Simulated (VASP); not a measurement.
A run of VASP 6.6.1 is set up as follows.

INCAR

```
  ALGO = Normal
  EDIFF = 1E-6
  ENCUT = 400
  GGA = PS
  GGA_COMPAT = F
  ISIF = 2
  ISMEAR = -1
  LASPH = T
  LCHARG = F
  LREAL = F
  LWAVE = F
  NBANDS = 26
  NELM = 120
  PREC = Accurate
  SIGMA = 0.05
```

The input KPOINTS:

```
k-points
0
Gamma
  4 3 2
```

POSCAR

```
AlSi2P
1.0
    2.7163950000     -2.7163950000      0.0000000000
    0.0000000000      0.0000000000      5.4327900000
   -5.4653490000     -5.4653490000      0.0000000000
Si P Al
4 2 2
Direct
    0.9975630000      0.9796020000      0.0040780000
    0.0127680000      0.2681570000      0.2671920000
    0.4961700000      0.4793870000      0.2296920000
    0.4159300000      0.7484570000      0.0168640000
    0.9719490000      0.2357980000      0.7457790000
    0.4891270000      0.7314070000      0.4796660000
    0.9887570000      0.9761570000      0.5025110000
    0.4704600000      0.4938980000      0.7507160000
```

Potentials or basis: VASP PAW PBE potentials, release 64 (Si, P, Al).

Run with:

```console
$ cat potpaw_PBE.64/Si/POTCAR potpaw_PBE.64/P/POTCAR potpaw_PBE.64/Al/POTCAR > POTCAR
$ mpirun -np 1 vasp_std > vasp.out
```

Question: What does it give for the pressure?

Answer: 3.2 GPa.

Question: Predict the largest force.

Answer: 6.177 eV/Å.

Question: Predict the band gap on the k mesh.

Answer: 0.20 eV (least direct gap 0.27 eV).

Forces in eV/Å, atoms in the order of the input:
```
Si  -3.578  3.321  3.785
Si   0.051  1.690 -1.739
Si  -0.347 -1.637  0.934
Si   4.630 -2.469 -1.680
P   -0.628 -0.839 -0.800
P   -0.292 -0.361 -0.738
Al  -0.021  0.098  0.134
Al   0.186  0.197  0.105
```

Caveat: the cell stands under pressure; semilocal functionals underestimate gaps, and a narrow one can read as zero; the PAW data sets were made with another functional, which shifts forces and pressure a little. A k mesh can miss the band edges.

The PBEsol single point behind this (8 atoms in its input) took 64 s of wall time on one MPI rank of Intel Xeon (Emerald Rapids). The host was shared, so the time is rough.
